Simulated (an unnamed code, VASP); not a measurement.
## Sb: VASP beside the unnamed code

```
CELL_PARAMETERS angstrom
5.24284 0.00000 0.00000
-2.62142 4.54043 0.00000
0.00000 0.00000 3.12767
ATOMIC_POSITIONS crystal
Sb 0.00000 0.00000 0.00000
Sb 0.33333 0.66667 0.50000
Sb 0.66667 0.33333 0.50000
```

Alike in both runs: task single point; functional LDA; k mesh 8 × 8 × 11; occupations fermi-dirac, width 0.1 eV; no spin polarisation.

```csv
,VASP,unnamed code
version,VASP 6.6.1,unnamed code
potentials or method,"VASP PAW LDA potentials, release 64 (Sb), cutoff 520 eV","plane waves (420 eV) with PAW, scalar-relativistic"
valence electrons in the cell,15,45
```

VASP gave:

| Quantity | Value |
| --- | --- |
| pressure (GPa) | 3.1 |
| traceless stress, the component that is largest in VASP (GPa) | -1.81 |

Q: Estimate the unnamed code's values.

A: Pressure (GPa): 2.9; traceless stress, the component that is largest in VASP (GPa): -1.79.

LDA's correlation is that of Perdew and Zunger in VASP and of Perdew and Wang (1992) in the unnamed code. VASP's potentials hold 15 valence electrons a cell and the unnamed code's 45, so a difference there can come from the potentials and not from the codes.

Neither program's run includes spin-orbit coupling.

Cost of the runs:

|  | VASP | unnamed code |
| --- | --- | --- |
| wall time | not given | 3.8 s |
| run on | 1 core | 2 threads |
| processor | AMD EPYC 7R13 | Arm Neoverse V1 |
| launch command | `mpirun -np 1 vasp_std > vasp.out` | `dft run input.yaml --threads 2 --pin off --max-ram 5120MiB --backend cpu --events-out ev --progress --plain --runs-dir out` |

Each time is that of a single run on a shared host, so it is rough. A run may also have computed things that aren't shown. The unnamed code was a development build. These times show the scale of the cost.
